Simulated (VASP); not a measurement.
# NaCl (Fm-3m) in VASP: single point with r2SCAN

Aim: the single point of NaCl with r2SCAN.

Everything below comes from runs of VASP 6.6.1. Logs are shortened: lines on timing, memory, paths and dates and some standing lists are left out, and cuts for length are marked.

## Step 1: The cell of the first run

Symmetry: Fm-3m, No. 225, cubic system. Conventional cell: a = 5.605 Å, b = 5.605 Å, c = 5.605 Å, α = 90.00°, β = 90.00°, γ = 90.00°. Within 3.7 Å of Na (site symmetry m-3m) lie 6 Cl at 2.80 Å. Cl (site symmetry m-3m) has 6 Na at 2.80 Å within 3.7 Å.

## Step 2: Single point, r2SCAN

Input file POSCAR:

```
NaCl
1.0
    0.0000000000      2.8027319616      2.8027319616
    2.8027319616      0.0000000000      2.8027319616
    2.8027319616      2.8027319616      0.0000000000
Na Cl
1 1
Direct
    0.0000000000      0.0000000000      0.0000000000
    0.5000000000      0.5000000000      0.5000000000
```

Input file INCAR.step1:

```
SYSTEM = NaCl
PREC     = Accurate       ! precision mode
ENCUT    = 550            ! plane-wave cutoff, eV
ISMEAR   = 0              ! smearing method
SIGMA    = 0.01           ! smearing width, eV
LREAL    = .FALSE.        ! projectors in reciprocal space
LASPH    = .TRUE.         ! aspherical terms in the spheres
NELM     = 120            ! most SCF steps
NBANDS   = 14             ! bands
GGA      = PE             ! functional
ALGO     = Normal         ! electronic algorithm
EDIFF    = 1E-5           ! SCF threshold, eV
LWAVE    = .TRUE.         ! write WAVECAR
LCHARG   = .FALSE.        ! write CHGCAR
GGA_COMPAT= .FALSE.
```

Input file INCAR.step2:

```
SYSTEM = NaCl
PREC     = Accurate       ! precision mode
ENCUT    = 550            ! plane-wave cutoff, eV
EDIFF    = 1E-6           ! SCF threshold, eV
ISMEAR   = 0              ! smearing method
SIGMA    = 0.01           ! smearing width, eV
LREAL    = .FALSE.        ! projectors in reciprocal space
LASPH    = .TRUE.         ! aspherical terms in the spheres
NELM     = 120            ! most SCF steps
ALGO     = Normal         ! electronic algorithm
ISIF     = 2              ! what is computed and relaxed
LWAVE    = .FALSE.        ! write WAVECAR
LCHARG   = .FALSE.        ! write CHGCAR
METAGGA  = R2SCAN         ! meta-GGA
LMIXTAU  = .TRUE.       
NBANDS   = 14             ! bands
ISTART   = 1            
GGA_COMPAT= .FALSE.
```

Input file KPOINTS:

```
Automatic mesh
0
G
  2 2 2
  0 0 0
```

Potentials or basis: VASP PAW PBE potentials, release 64 (Na_pv, Cl).

Started as:

```bash
cat potpaw_PBE.64/Na_pv/POTCAR potpaw_PBE.64/Cl/POTCAR > POTCAR
cp INCAR.step1 INCAR
mpirun -np 1 vasp_std > vasp.out
cp INCAR.step2 INCAR
mpirun -np 1 vasp_std > vasp.out
```

OUTCAR:

```text
SYSTEM = NaCl
   PREC = Accurate
   ENCUT = 550
   EDIFF = 1E-6
   ISMEAR = 0
   LREAL = .FALSE.
   LASPH = .TRUE.
   NELM = 120
   ISIF = 2
   METAGGA = R2SCAN
   ISTART = 1

 ion  position               nearest neighbor table
   1  0.000  0.000  0.000-
   2  0.500  0.500  0.500-

  LATTYP: Found a face centered cubic cell.
 ALAT       =     5.6054639232

  Lattice vectors:

 A1 = (   0.0000000000,   2.8027319616,   2.8027319616)
 A2 = (   2.8027319616,   0.0000000000,   2.8027319616)
 A3 = (   2.8027319616,   2.8027319616,   0.0000000000)

Analysis of symmetry for initial positions (statically):
=====================================================================
 Subroutine PRICEL returns:
 Original cell was already a primitive cell.

 Routine SETGRP: Setting up the symmetry group for a
 face centered cubic supercell.

 Subroutine GETGRP returns: Found 48 space group operations
 (whereof 48 operations were pure point group operations)
 out of a pool of 48 trial point group operations.

The static configuration has the point symmetry O_h .

Analysis of symmetry for dynamics (positions and initial velocities):
=====================================================================
 Subroutine PRICEL returns:
 Original cell was already a primitive cell.

 Routine SETGRP: Setting up the symmetry group for a
 face centered cubic supercell.

 Subroutine GETGRP returns: Found 48 space group operations
 (whereof 48 operations were pure point group operations)
 out of a pool of 48 trial point group operations.

The dynamic configuration has the point symmetry O_h .

 Subroutine INISYM returns: Found 48 space group operations
 (whereof 48 operations are pure point group operations),
 and found     1 'primitive' translations

----------------------------------------------------------------------------------------

                                     Primitive cell

  volume of cell :      44.0326

  direct lattice vectors                    reciprocal lattice vectors
     0.000000000  2.802731962  2.802731962    -0.178397366  0.178397366  0.178397366
     2.802731962  0.000000000  2.802731962     0.178397366 -0.178397366  0.178397366
     2.802731962  2.802731962  0.000000000     0.178397366  0.178397366 -0.178397366

  length of vectors
     3.963661552  3.963661552  3.963661552     0.308993302  0.308993302  0.308993302

  position of ions in fractional coordinates (direct lattice)
     0.000000000  0.000000000  0.000000000
     0.500000000  0.500000000  0.500000000

  ion indices of the primitive-cell ions
   primitive index   ion index
                 1           1
                 2           2

----------------------------------------------------------------------------------------

 KPOINTS: Automatic mesh

Automatic generation of k-mesh.
 Grid dimensions read from file:
 generate k-points for:    2    2    2

 Generating k-lattice:

  Cartesian coordinates                     Fractional coordinates (reciprocal lattice)
    -0.089198683  0.089198683  0.089198683     0.500000000  0.000000000  0.000000000
     0.089198683 -0.089198683  0.089198683     0.000000000  0.500000000  0.000000000
     0.089198683  0.089198683 -0.089198683     0.000000000  0.000000000  0.500000000

  Length of vectors
     0.154496651  0.154496651  0.154496651

  Shift w.r.t. Gamma in fractional coordinates (k-lattice)
     0.000000000  0.000000000  0.000000000

 Subroutine IBZKPT returns following result:
 ===========================================

 Found      3 irreducible k-points:

 Following reciprocal coordinates:
            Coordinates               Weight
  0.000000  0.000000  0.000000      1.000000
  0.500000  0.000000  0.000000      4.000000
  0.500000  0.500000  0.000000      3.000000
   k-points           NKPTS =      3   k-points in BZ     NKDIM =      3   number of bands    NBANDS=     14
   number of dos      NEDOS =    301   number of ions     NIONS =      2
   total plane-waves  NPLWV =  27000
   dimension x,y,z NGX =    30 NGY =   30 NGZ =   30
   dimension x,y,z NGXF=    60 NGYF=   60 NGZF=   60
   ions per type =               1   1
   NGX,Y,Z   is equivalent  to a cutoff of  12.58, 12.58, 12.58 a.u.
   NGXF,Y,Z  is equivalent  to a cutoff of  25.17, 25.17, 25.17 a.u.
 SYSTEM =  NaCl
   PREC   = accura    normal or accurate (medium, high low for compatibility)
   ISTART =      1    job   : 0-new  1-cont  2-samecut
   ICHARG =      0    charge: 1-file 2-atom 10-const
   ISPIN  =      1    spin polarized calculation?
   LNONCOLLINEAR =      F non collinear calculations
   LSORBIT =      F    spin-orbit coupling
   LASPH  =      T    aspherical Exc in radial PAW
   ENCUT  =  550.0 eV  40.42 Ry    6.36 a.u.   7.58  7.58  7.58*2*pi/ulx,y,z
   NELM   =    120;   NELMIN=  2; NELMDL=  0     # of ELM steps
   EDIFF  = 0.1E-05   stopping-criterion for ELM
   LREAL  =      F    real-space projection
   EDIFFG = 0.1E-04   stopping-criterion for IOM
   NSW    =      0    number of steps for IOM
   IBRION =     -1    ionic relax: 0-MD 1-quasi-New 2-CG
   NFREE  =      0    steps in history (QN), initial steepest desc. (CG)
   ISIF   =      2    stress and relaxation
   ISYM   =      2    0-nonsym 1-usesym 2-fastsym
   POTIM  = 0.5000    time-step for ionic-motion
   TEBEG  =    0.0;   TEEND  =   0.0 temperature during run
   PSTRESS=    0.0 pullay stress
   NELECT =      14.0000    total number of electrons
   NUPDOWN=      -1.0000    fix difference up-down
   EMIN   =  10.00;   EMAX   =-10.00  energy-range for DOS
   EFERMI =   0.00;   METHOD = LEGACY
   ISMEAR =     0;   SIGMA  =   0.01  broadening in eV -4-tet -1-fermi 0-gaus
   EFERMI_NEDOS =   21; number of points for ismear=-14 and -15
   IALGO  =     38    algorithm
   IMIX   =      4    mixing-type and parameters
     AMIX     =   0.40;   BMIX     =  1.00
     AMIX_MAG =   1.60;   BMIX_MAG =  1.00
  volume/ion in A,a.u.               =      22.02       148.57
  Fermi-wavevector in a.u.,A,eV,Ry     =   1.117359  2.111502 16.986744  1.248490
  Thomas-Fermi vector in A             =   2.253981
   LORBIT       =      0    0 simple, 1 ext, 2 COOP (PROOUT), +10 PAW based schemes
   METAGGA = R2SCAN    functional components
   LHFCALC =     F    Hartree Fock is set to
   AEXX    =    0.0000 exact exchange contribution
   IVDW    =     0    specifies the selected vdW correction
   LEPSILON=     F    determine dielectric tensor
   LRPA    =     F    only Hartree local field effects (RPA)
 non-spin polarized calculation
 Gauss-broadening in eV      SIGMA  =   0.01
  energy-cutoff  :      550.00
  volume of cell :       44.03
 maximum number of plane-waves:      1308
   NGX = 15   NGY = 15   NGZ = 15

 number of electron      14.0000003 magnetization

 Free energy of the ion-electron system (eV)
  ---------------------------------------------------
  ext. energy  EPLUGINS =         0.00000000
  ---------------------------------------------------
  free energy    TOTEN  =       -13.54198983 eV

  energy without entropy =      -13.54198983  energy(sigma->0) =      -13.54198983

 E-fermi :  -0.7573     XC(G=0):  -8.6827

 val. band max:       -0.9061290859   @ k =   0.0000   0.0000   0.0000
 cond. band min:       5.0084920898   @ k =   0.0000   0.0000   0.0000
 fundamental gap:      5.9146211757
 Fermi energy:        -0.7573187708

 k-point     1 :       0.0000    0.0000    0.0000
  band No.  band energies     occupation
      1     -22.6087      2.00000
      2     -22.6087      2.00000
      3     -22.6087      2.00000
      4     -14.1514      2.00000
      5      -0.9061      2.00000
      6      -0.9061      2.00000
      7      -0.9061      2.00000
      8       5.0085      0.00000
      9      10.7834      0.00000
     10      10.7834      0.00000
     11      10.7834      0.00000
     12      13.0591      0.00000
     13      13.0591      0.00000
     14      14.6635      0.00000

 k-point     2 :       0.5000    0.0000    0.0000
  band No.  band energies     occupation
      1     -22.6389      2.00000
      2     -22.6107      2.00000
      3     -22.6107      2.00000
      4     -13.7857      2.00000
      5      -2.9154      2.00000
      6      -1.1994      2.00000
      7      -1.1994      2.00000
      8       6.9834      0.00000
      9      10.8053      0.00000
     10      10.8127      0.00000
     11      10.8127      0.00000
     12      15.0760      0.00000
     13      16.1348      0.00000
     14      16.1348      0.00000

 k-point     3 :       0.5000    0.5000    0.0000
  band No.  band energies     occupation
      1     -22.6288      2.00000
      2     -22.6168      2.00000
      3     -22.6168      2.00000
      4     -13.7336      2.00000
      5      -2.6651      2.00000
      6      -1.5415      2.00000
      7      -1.5415      2.00000
      8       7.4828      0.00000
      9       7.5950      0.00000
     10      11.3856      0.00000
     11      15.0988      0.00000
     12      15.0988      0.00000
     13      15.1351      0.00000
     14      16.9837      0.00000

------------------------ aborting loop because EDIFF is reached ----------------------------------------

  FORCE on cell =-STRESS in cart. coord.  units (eV):
  Direction    XX          YY          ZZ          XY          YZ          ZX
  --------------------------------------------------------------------------------------
  -------------------------------------------------------------------------------------
  Total        0.5130889      0.5130889      0.5130889      0.0000000      0.0000000     -0.0000000
  in kB       18.6693189     18.6693189     18.6693189      0.0000000      0.0000000     -0.0000000
  external PRESSURE =      18.6693189 kB  Pullay stress =       0.0000000 kB

 VOLUME and BASIS-vectors are now :
 -----------------------------------------------------------------------------
  energy-cutoff  :      550.00
  volume of cell :       44.03
      direct lattice vectors                 reciprocal lattice vectors
     0.000000000  2.802731962  2.802731962    -0.178397366  0.178397366  0.178397366
     2.802731962  0.000000000  2.802731962     0.178397366 -0.178397366  0.178397366
     2.802731962  2.802731962  0.000000000     0.178397366  0.178397366 -0.178397366

 POSITION                                       TOTAL-FORCE (eV/Angst)
 -----------------------------------------------------------------------------------
      0.00000      0.00000      0.00000        -0.000000      0.000000      0.000000
      2.80273      2.80273      2.80273         0.000000     -0.000000     -0.000000
 -----------------------------------------------------------------------------------
    total drift:                               -0.000000      0.000000      0.000000

  FREE ENERGIE OF THE ION-ELECTRON SYSTEM (eV)
  ---------------------------------------------------
  free  energy   TOTEN  =       -13.5419898347 eV

  energy  without entropy=      -13.5419898347  energy(sigma->0) =      -13.54198983
```

Wall time 29 s (1 thread of Intel Xeon 8259CL, shared host); peak memory 0.16 GiB.

What came out:

* Free energy: -13.5420 eV
* Pressure: 1.9 GPa
* Band gap on the k mesh: 5.91 eV

Levels at points of the mesh, in eV from the valence-band top:
```
           k point  band 3  band 4  band 5  band 6  band 7  band 8  band 9  band 10  band 11  band 12
(0.00, 0.00, 0.00)  -21.70  -13.25    0.00    0.00    0.00    5.91   11.69    11.69    11.69    13.97
(0.50, 0.00, 0.00)  -21.70  -12.88   -2.01   -0.29   -0.29    7.89   11.71    11.72    11.72    15.98
(0.50, 0.50, 0.00)  -21.71  -12.83   -1.76   -0.64   -0.64    8.39    8.50    12.29    16.00    16.00
```

Caveat: the k points lie up to 0.97 Å⁻¹ apart; the PAW data sets were made with another functional, which shifts forces and pressure a little.
